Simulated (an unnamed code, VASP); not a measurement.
# CaO: VASP beside the unnamed code

```
Ca O
1.0
     0.00000    2.39033    2.39033
     2.39033    0.00000    2.39033
     2.39033    2.39033    0.00000
Ca O
1 1
Direct
  0.00000 0.00000 0.00000
  0.50000 0.50000 0.50000
```

Alike in both runs: functional r2SCAN; dispersion rVV10; k mesh 8 × 8 × 8; occupations gaussian, width 0.02 eV; no spin polarisation.

The unnamed code relaxed the structure, and its values are those at the end. VASP's run is a single point on that final structure, the one shown.

|  | VASP | unnamed code |
| --- | --- | --- |
| version | VASP 6.6.1 | unnamed code |
| potentials or method | VASP PAW PBE potentials, release 64 (Ca_sv, O) | scalar-relativistic, plane waves, PAW |
| plane-wave cutoff (eV) | 660 | 500 |
| valence electrons in the cell | 16 | 16 |

VASP gave:

| Property | Result |
| --- | --- |
| gap on the k mesh at the Fermi level (eV) | 4.15 |
| least direct gap on the mesh (eV) | 4.52 |
| pressure (GPa) | 0.9 |

**Question.** Which values does the unnamed code return?

**Answer.** gap on the k mesh at the Fermi level (eV): 4.16; least direct gap on the mesh (eV): 4.54; pressure (GPa): 0.0.

VASP's potentials were made for PBE, not for r2SCAN.

Time and hardware:

- unnamed code: 3.9 s of wall time on 4 threads of an Intel Xeon Platinum 8488C (Sapphire Rapids), started by `dft run input.yaml --threads 4 --pin off --max-ram 11264MiB --backend cpu --events-out ev --progress --plain --runs-dir out`.

Each time is that of a single run on a shared host, so it is rough. The unnamed code's time covers its whole relaxation, of 3 steps. The unnamed code was a development build.
